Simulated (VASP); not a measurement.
# AlAs in VASP: single point with PBE+D3(BJ)

Aim: the single point of AlAs with PBE+D3(BJ).

Everything below comes from runs of VASP 6.6.1. Logs are shortened: lines on timing, memory, paths and dates and some standing lists are left out, and cuts for length are marked.

### Step 1. The cell of the first run

The cell holds a slab with vacuum, 4 atoms: a = 4.038 Å, b = 4.038 Å, c = 18.417 Å, α = 90.00°, β = 90.00°, γ = 120.00°.

### Step 2. Single point, PBE+D3(BJ)

Contents of INCAR:

```
SYSTEM = AlAs
PREC = Accurate
ENCUT = 400
EDIFF = 1E-6
ISMEAR = 0
SIGMA = 0.05
LREAL = .FALSE.
LASPH = .TRUE.
NELM = 120
ALGO = Normal
ISIF = 2
LWAVE = .FALSE.
LCHARG = .FALSE.
LDIPOL = .TRUE.
IDIPOL = 3
DIPOL = 0.5 0.5 0.352
GGA = PE
IVDW = 12
NBANDS = 16
GGA_COMPAT = .FALSE.
NELMDL = -8
```

Contents of KPOINTS:

```
regular mesh
0
G
  9 9 1
  0 0 0
```

Contents of POSCAR:

```
AlAs
1.0
    4.0381638297      0.0000000000      0.0000000000
   -2.0190819148      3.4971524611      0.0000000000
    0.0000000000      0.0000000000     18.4172773816
Al As
2 2
Direct
    0.3333333333      0.6666666667      0.2782064441
    1.1111111111      0.4444444444      0.4250271710
    0.6666666667      0.3333333333      0.2443357890
    0.7777777778      0.7777777778      0.4589094430
```

Potentials or basis: VASP PAW PBE potentials, release 64 (Al, As).

On the command line:

```sh
cat potpaw_PBE.64/Al/POTCAR potpaw_PBE.64/As/POTCAR > POTCAR
mpirun -np 1 vasp_std > vasp.out
```

OUTCAR:

```text
SYSTEM = AlAs
   PREC = Accurate
   ENCUT = 400
   EDIFF = 1E-6
   ISMEAR = 0
   LREAL = .FALSE.
   LASPH = .TRUE.
   NELM = 120
   ISIF = 2
   GGA = PE
   IVDW = 12
   NELMDL = -8
 IVDW          = 12

 ion  position               nearest neighbor table
   1  0.333  0.667  0.278-   3 2.41   3 2.41   3 2.41   2 2.85
   2  0.111  0.444  0.425-   4 2.41   4 2.41   4 2.41   1 2.85
   3  0.667  0.333  0.244-   1 2.41   1 2.41   1 2.41
   4  0.778  0.778  0.459-   2 2.41   2 2.41   2 2.41

  LATTYP: Found a hexagonal cell.
 ALAT       =     4.0381638297
 C/A-ratio  =     4.5608049000

  Lattice vectors:

 A1 = (   4.0381638297,   0.0000000000,   0.0000000000)
 A2 = (  -2.0190819148,   3.4971524611,   0.0000000000)
 A3 = (   0.0000000000,   0.0000000000,  18.4172773816)

Analysis of symmetry for initial positions (statically):
=====================================================================
 Subroutine PRICEL returns:
 Original cell was already a primitive cell.

 Routine SETGRP: Setting up the symmetry group for a
 hexagonal supercell.

 Subroutine GETGRP returns: Found  1 space group operations
 (whereof  1 operations were pure point group operations)
 out of a pool of 24 trial point group operations.

The static configuration has the point symmetry C_1 .

Analysis of symmetry for dynamics (positions and initial velocities):
=====================================================================
 Subroutine PRICEL returns:
 Original cell was already a primitive cell.

 Routine SETGRP: Setting up the symmetry group for a
 hexagonal supercell.

 Subroutine GETGRP returns: Found  1 space group operations
 (whereof  1 operations were pure point group operations)
 out of a pool of 24 trial point group operations.

The dynamic configuration has the point symmetry C_1 .

 Subroutine INISYM returns: Found  1 space group operations
 (whereof  1 operations are pure point group operations),
 and found     1 'primitive' translations

----------------------------------------------------------------------------------------

                                     Primitive cell

  volume of cell :     260.0902

  direct lattice vectors                    reciprocal lattice vectors
     4.038163830  0.000000000  0.000000000     0.247637303  0.142973464  0.000000000
    -2.019081915  3.497152461  0.000000000     0.000000000  0.285946927  0.000000000
     0.000000000  0.000000000 18.417277382     0.000000000  0.000000000  0.054296842

  length of vectors
     4.038163830  4.038163830 18.417277382     0.285946927  0.285946927  0.054296842

  position of ions in fractional coordinates (direct lattice)
     0.333333333  0.666666667  0.278206444
     0.111111111  0.444444444  0.425027171
     0.666666667  0.333333333  0.244335789
     0.777777778  0.777777778  0.458909443

  ion indices of the primitive-cell ions
   primitive index   ion index
                 1           1
                 2           2
                 3           3
                 4           4

----------------------------------------------------------------------------------------

 KPOINTS: regular mesh

Automatic generation of k-mesh.
 Grid dimensions read from file:
 generate k-points for:    9    9    1

 Generating k-lattice:

  Cartesian coordinates                     Fractional coordinates (reciprocal lattice)
     0.027515256  0.015885940  0.000000000     0.111111111  0.000000000  0.000000000
     0.000000000  0.031771881  0.000000000     0.000000000  0.111111111  0.000000000
     0.000000000  0.000000000  0.054296842     0.000000000  0.000000000  1.000000000

  Length of vectors
     0.031771881  0.031771881  0.054296842

  Shift w.r.t. Gamma in fractional coordinates (k-lattice)
     0.000000000  0.000000000  0.000000000

 Subroutine IBZKPT returns following result:
 ===========================================

 Found     41 irreducible k-points:

 Following reciprocal coordinates:
            Coordinates               Weight
  0.000000  0.000000  0.000000      1.000000
  0.111111  0.000000  0.000000      2.000000
  0.000000  0.111111  0.000000      2.000000
 -0.111111  0.111111  0.000000      2.000000
  0.222222  0.000000  0.000000      2.000000
  0.000000  0.222222  0.000000      2.000000
[... 16 lines left out ...]
  0.333333  0.111111  0.000000      2.000000
 -0.111111  0.444444  0.000000      2.000000
 [... further k-points ...]
   k-points           NKPTS =     41   k-points in BZ     NKDIM =     41   number of bands    NBANDS=     16
   number of dos      NEDOS =    301   number of ions     NIONS =      4
   total plane-waves  NPLWV =  94080
   dimension x,y,z NGX =    28 NGY =   28 NGZ =  120
   dimension x,y,z NGXF=    56 NGYF=   56 NGZF=  240
   ions per type =               2   2
   NGX,Y,Z   is equivalent  to a cutoff of  11.53, 11.53, 10.83 a.u.
   NGXF,Y,Z  is equivalent  to a cutoff of  23.05, 23.05, 21.66 a.u.
 SYSTEM =  AlAs
   PREC   = accura    normal or accurate (medium, high low for compatibility)
   ISTART =      0    job   : 0-new  1-cont  2-samecut
   ICHARG =      2    charge: 1-file 2-atom 10-const
   ISPIN  =      1    spin polarized calculation?
   LNONCOLLINEAR =      F non collinear calculations
   LSORBIT =      F    spin-orbit coupling
   LASPH  =      T    aspherical Exc in radial PAW
   ENCUT  =  400.0 eV  29.40 Ry    5.42 a.u.   6.59  6.59 30.03*2*pi/ulx,y,z
   NELM   =    120;   NELMIN=  2; NELMDL= -8     # of ELM steps
   EDIFF  = 0.1E-05   stopping-criterion for ELM
   LREAL  =      F    real-space projection
   EDIFFG = 0.1E-04   stopping-criterion for IOM
   NSW    =      0    number of steps for IOM
   IBRION =     -1    ionic relax: 0-MD 1-quasi-New 2-CG
   NFREE  =      0    steps in history (QN), initial steepest desc. (CG)
   ISIF   =      2    stress and relaxation
   ISYM   =      2    0-nonsym 1-usesym 2-fastsym
   POTIM  = 0.5000    time-step for ionic-motion
   TEBEG  =    0.0;   TEEND  =   0.0 temperature during run
   PSTRESS=    0.0 pullay stress
   NELECT =      16.0000    total number of electrons
   NUPDOWN=      -1.0000    fix difference up-down
   EMIN   =  10.00;   EMAX   =-10.00  energy-range for DOS
   EFERMI =   0.00;   METHOD = LEGACY
   ISMEAR =     0;   SIGMA  =   0.05  broadening in eV -4-tet -1-fermi 0-gaus
   EFERMI_NEDOS =   21; number of points for ismear=-14 and -15
   IALGO  =     38    algorithm
   IMIX   =      4    mixing-type and parameters
     AMIX     =   0.40;   BMIX     =  1.00
     AMIX_MAG =   1.60;   BMIX_MAG =  1.00
  volume/ion in A,a.u.               =      65.02       438.79
  Fermi-wavevector in a.u.,A,eV,Ry     =   0.646259  1.221253  5.682489  0.417651
  Thomas-Fermi vector in A             =   1.714184
   LORBIT       =      0    0 simple, 1 ext, 2 COOP (PROOUT), +10 PAW based schemes
   GGA     = PE    functional components
   LHFCALC =     F    Hartree Fock is set to
   AEXX    =    0.0000 exact exchange contribution
   IVDW    =    12    specifies the selected vdW correction
   LEPSILON=     F    determine dielectric tensor
   LRPA    =     F    only Hartree local field effects (RPA)
 non-spin polarized calculation
 Gauss-broadening in eV      SIGMA  =   0.05
  energy-cutoff  :      400.00
  volume of cell :      260.09
 maximum number of plane-waves:      4789
   NGX = 13   NGY = 13   NGZ = 61

 dipolmoment           0.000000      0.000000     -0.000022 electrons x Angstroem

 number of electron      16.0000000 magnetization

 dipolmoment           0.000000      0.000000      0.000030 electrons x Angstroem

 Free energy of the ion-electron system (eV)
  ---------------------------------------------------
  ext. energy  EPLUGINS =         0.00000000
  ---------------------------------------------------
  free energy    TOTEN  =       -16.91397052 eV

  energy without entropy =      -16.91305174  energy(sigma->0) =      -16.91351113

 E-fermi :  -2.0982     XC(G=0):  -3.9286

 val. band max:       -2.1375846651   @ k =   0.3333   0.2222   0.0000
 cond. band min:      -2.0633026477   @ k =  -0.4444  -0.2222   0.0000
 fundamental gap:      0.0742820174
 Fermi energy:        -2.0981953286

 k-point     1 :       0.0000    0.0000    0.0000
  band No.  band energies     occupation
      1     -13.3782      2.00000
      2     -12.9828      2.00000
      3      -6.0586      2.00000
      4      -3.1634      2.00000
      5      -2.8542      2.00000
      6      -2.7742      2.00000
[... 8 lines left out ...]
     15       2.7583      0.00000
     16       3.0120      0.00000

 k-point     2 :       0.1111    0.0000    0.0000
  band No.  band energies     occupation
      1     -13.2747      2.00000
      2     -12.8895      2.00000
      3      -6.0322      2.00000
      4      -3.7102      2.00000
      5      -3.5436      2.00000
      6      -3.0407      2.00000
[... 8 lines left out ...]
     15       3.0768      0.00000
     16       3.1783      0.00000

 k-point     3 :       0.0000    0.1111    0.0000
  band No.  band energies     occupation
      1     -13.2755      2.00000
      2     -12.8905      2.00000
      3      -6.0133      2.00000
      4      -3.7399      2.00000
      5      -3.4392      2.00000
      6      -3.0759      2.00000
[... 8 lines left out ...]
     15       2.9747      0.00000
     16       3.1122      0.00000
[... 362 lines left out ...]
 k-point    23 :       0.3333    0.1111    0.0000
  band No.  band energies     occupation
      1     -12.3269      2.00000
      2     -12.0792      2.00000
      3      -7.5262      2.00000
      4      -6.5656      2.00000
      5      -4.3569      2.00000
      6      -4.2142      2.00000
[... 8 lines left out ...]
     15       4.6817      0.00000
     16       5.0283      0.00000

 k-point    24 :      -0.1111    0.4444    0.0000
  band No.  band energies     occupation
      1     -12.3181      2.00000
      2     -12.1137      2.00000
      3      -7.1805      2.00000
      4      -6.8425      2.00000
      5      -4.4934      2.00000
      6      -4.0941      2.00000
[... 8 lines left out ...]
     15       4.8554      0.00000
     16       5.0503      0.00000

 [... further k-points ...]

------------------------ aborting loop because EDIFF is reached ----------------------------------------

 vacuum level on the upper side and lower side of the slab       (xc-potential included)        -0.106        -0.107

 Edisp (eV)   -0.82011

 E8    (eV) :    -0.3748

  FORCE on cell =-STRESS in cart. coord.  units (eV):
  Direction    XX          YY          ZZ          XY          YZ          ZX
  --------------------------------------------------------------------------------------
  -------------------------------------------------------------------------------------
  Total      -1.00278    -0.51745    -0.01224    -0.37688     0.12187    -0.93180
  in kB      -6.17724    -3.18754    -0.07540    -2.32161     0.75076    -5.73999
  external pressure =       -3.15 kB  Pullay stress =        0.00 kB

 VOLUME and BASIS-vectors are now :
 -----------------------------------------------------------------------------
  energy-cutoff  :      400.00
  volume of cell :      260.09
      direct lattice vectors                 reciprocal lattice vectors
     4.038163830  0.000000000  0.000000000     0.247637303  0.142973464  0.000000000
    -2.019081915  3.497152461  0.000000000     0.000000000  0.285946927  0.000000000
     0.000000000  0.000000000 18.417277382     0.000000000  0.000000000  0.054296842

 POSITION                                       TOTAL-FORCE (eV/Angst)
 -----------------------------------------------------------------------------------
     -0.00000      2.33143      5.12381         0.152650      0.169678      0.016578
     -0.44868      1.55429      7.82784        -0.152675     -0.169699     -0.015982
      2.01908      1.16572      4.50000         0.131449     -0.146889     -0.013650
      1.57040      2.72001      8.45186        -0.131424      0.146910      0.013054
 -----------------------------------------------------------------------------------
    total drift:                               -0.000036      0.000023     -0.000054

  FREE ENERGIE OF THE ION-ELECTRON SYSTEM (eV)
  ---------------------------------------------------
  free  energy   TOTEN  =       -17.7340777393 eV

  energy  without entropy=      -17.7331589581  energy(sigma->0) =      -17.73361835

 vacuum level on the upper side and lower side of the slab         3.171         3.171
```

Run time: 3.2 min. Hardware: 1 thread of Intel Xeon 6975P-C, shared host; peak memory 0.35 GiB.

Results:

```
Free energy                : -17.7341 eV
Largest force              : 0.229 eV/Å
Band gap on the k mesh     : 0.07 eV, indirect (least direct gap 0.10 eV)
Dispersion energy per atom : -0.205 eV
```

Forces in eV/Å, atoms in the order of the input:
```
Al   0.153  0.170  0.017
Al  -0.153 -0.170 -0.016
As   0.131 -0.147 -0.014
As  -0.131  0.147  0.013
```
